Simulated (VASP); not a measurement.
The system is Sc3Ir.

```xyz
4
Lattice="4.4833 0.0000 0.0000 0.0000 4.4833 0.0000 0.0000 0.0000 4.4833" Properties=species:S:1:pos:R:3 pbc="T T T"
Sc    2.2416    0.0000    0.0000
Sc    0.0000    2.2416    0.0000
Sc    0.0000    0.0000    2.2416
Ir    0.0000    0.0000    0.0000
```

```yaml
Program: VASP 6.6.1
Task: relaxation of cell and atoms
Functional: PBE
Potentials_or_basis: VASP PAW PBE potentials, release 64 (Sc_sv, Ir)
Cutoff: 500 eV
k_mesh: 4 × 4 × 4
Occupations: gaussian, width 0.1 eV
Spin: no spin polarisation
```

At the start: pressure 48.2 GPa; volume 22.53 Å³/atom.

Problem. Where does the relaxation end?

Solution. Over 5 steps the energy falls by 1176.6 meV/atom and the volume is 33.31 Å³/atom (+47.9 %); space group Pm-3m (No. 221, to 0.1 Å) before and after.

The path:
```csv
step,energy change (eV),largest force (eV/Å),pressure (GPa),volume (Å³)
1,0.0000,0.0000,48.15,90.11
2,-1.0259,0.0000,-10.22,210.40
3,-4.6915,0.0000,-1.39,136.69
4,-4.7046,0.0000,-0.51,134.48
5,-4.7065,0.0000,0.01,133.26
```

Final structure:
```
Sc Ir
1.0
     5.10778    0.00000    0.00000
     0.00000    5.10778    0.00000
     0.00000    0.00000    5.10778
Sc Ir
3 1
Direct
  0.50000 0.00000 0.00000
  0.00000 0.50000 0.00000
  0.00000 0.00000 0.50000
  0.00000 0.00000 0.00000
```

Caveat: the volume moved by over 15 % at a fixed basis, so the end points are rough.

Timing: the PBE cell relaxation behind this (4 atoms in its input) took 2.4 min of wall time on one MPI rank of Intel Xeon (Emerald Rapids). The command was `mpirun -np 1 vasp_std > vasp.out`. The host was shared with other jobs, which can slow a run.
